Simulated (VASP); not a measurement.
A run of VASP 6.6.1:

INCAR

```
ALGO = Normal
EDIFF = 1E-6
ENCUT = 570
GGA = PE
GGA_COMPAT = F
ISIF = 2
ISMEAR = 0
ISPIN = 2
LASPH = T
LCHARG = T
LELF = T
LMAXMIX = 4
LORBIT = 11
LREAL = F
LVHAR = T
LWAVE = F
MAGMOM = 1 1 0 0 0 0
NBANDS = 43
NELM = 200
PREC = Accurate
SIGMA = 0.1
```

File KPOINTS:

```
k-points
0
Gamma
  4 4 2
```

Contents of POSCAR:

```
PtS2
1.0
    3.7441605461      0.0000000000      0.0000000000
    0.0000000000      3.7441605461      0.0000000000
    0.0000000000      0.0000000000      9.6807584466
Pt S
2 4
Direct
    0.5000000000      0.0000000000      0.0000000000
    0.0000000000      0.5000000000      0.5000000000
    0.5000000000      0.5000000000      0.8543408399
    0.5000000000      0.5000000000      0.6456591601
    0.5000000000      0.5000000000      0.1456591601
    0.5000000000      0.5000000000      0.3543408399
```

Potentials or basis: VASP PAW PBE potentials, release 64 (Pt_sv_GW, S).

Command:

```sh
$ cat potpaw_PBE.64/Pt_sv_GW/POTCAR potpaw_PBE.64/S/POTCAR > POTCAR
$ mpirun -np 1 vasp_std > vasp.out
```

Hardware: 1 thread of AMD EPYC 7R43 64-Core Processor (Zen 3), with other jobs on the host.

Estimate the wall time of this run.

It took 4.8 min on 1 thread of AMD EPYC 7R43 64-Core Processor (Zen 3) (shared host), peak memory 0.34 GiB. Counts: scf iterations 17, k points 12.
